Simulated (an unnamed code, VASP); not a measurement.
# One calculation of MgO, two programs

```xyz
2
Lattice="0.0000 2.1085 2.1085 2.1085 0.0000 2.1085 2.1085 2.1085 0.0000" Properties=species:S:1:pos:R:3 pbc="T T T"
Mg    0.0000    0.0000    0.0000
O     2.1085    2.1085    2.1085
```

Alike in both runs: task single point; functional PBE; k mesh 16 × 16 × 16; occupations gaussian, width 0.02 eV; no spin polarisation.

```csv
,VASP,unnamed code
version,VASP 6.6.1,unnamed code
potentials or method,"VASP PAW PBE potentials, release 64 (Mg_sv, O)","scalar-relativistic, plane waves, PAW"
plane-wave cutoff (eV),840,420
valence electrons in the cell,16,16
```

The unnamed code gave:

```
gap on the k mesh at the Fermi level (eV) : 4.71
least direct gap on the mesh (eV)         : 4.71
pressure (GPa)                            : 4.1
```

**Question.** Estimate VASP's values.

**Answer.** gap on the k mesh at the Fermi level (eV): 4.71; least direct gap on the mesh (eV): 4.71; pressure (GPa): 4.2.

Time and hardware:

- unnamed code: 5.8 s of wall time on 1 thread of an Intel Xeon at 2.3 GHz, started by `dft run input.yaml --threads 1 --pin off --max-ram 3072MiB --backend cpu --events-out ev --progress --plain --runs-dir out`.

Each time is that of a single run on a host shared with other jobs, which can slow it. A run may also have computed things that aren't shown. The unnamed code was a development build. These times show the scale of the cost.
